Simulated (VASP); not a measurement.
A run of VASP 6.6.1 is set up as follows.

The input INCAR:

```
PREC     = Accurate       # precision mode
ENCUT    = 400            # plane-wave cutoff, eV
EDIFF    = 1E-6           # SCF threshold, eV
ISMEAR   = 1              # smearing method
SIGMA    = 0.1            # smearing width, eV
LREAL    = False          # projectors in reciprocal space
LASPH    = True           # aspherical terms in the spheres
NELM     = 120            # most SCF steps
ALGO     = Normal         # electronic algorithm
ISIF     = 2              # what is computed and relaxed
LWAVE    = False          # write WAVECAR
LCHARG   = True           # write CHGCAR
LDIPOL   = True         
IDIPOL   = 3            
DIPOL    = 0.5 0.5 0.511
GGA      = PE             # functional
LELF     = True           # ELF
LVHAR    = True         
LVACPOTAV= True         
NBANDS   = 30             # bands
GGA_COMPAT= False        
NELMDL   = -8
```

File KPOINTS:

```
Automatic mesh
0
Gamma
  8 8 1
```

Contents of POSCAR:

```
Y3As2
1.0
    3.6048451667      0.0000000000      0.0000000000
   -1.8024225834      3.1218874911      0.0000000000
    0.0000000000      0.0000000000     24.2968881219
Y As
3 2
Direct
    0.6666666667      0.3333333333      0.2881027383
    0.3333333333      0.6666666667      0.4024982579
    0.6666666667      0.3333333333      0.5207810880
    0.6666666667      0.3333333333      0.6427272741
    0.0000000000      1.0000000000      0.7000837974
```

Potentials or basis: VASP PAW PBE potentials, release 64 (Y_sv, As).

Command:

```console
$ cat potpaw_PBE.64/Y_sv/POTCAR potpaw_PBE.64/As/POTCAR > POTCAR
$ mpirun -np 1 vasp_std > vasp.out
```

Problem. Predict the largest force.

Solution. 0.059 eV/Å.

Problem. Estimate the band gap on the k mesh.

Solution. Zero (an odd number of electrons rules out a gap without spin polarisation).

Forces in eV/Å, atoms in the order of the input:
```
Y    0.000  0.000  0.000
Y    0.000  0.000  0.000
Y    0.000  0.000 -0.036
As   0.000  0.000 -0.023
As   0.000  0.000  0.059
```

Cost: the PBE single point behind this (5 atoms in its input) took 4.8 min on one MPI rank of Intel Xeon 8481C. The host was shared with other jobs, which can slow a run.
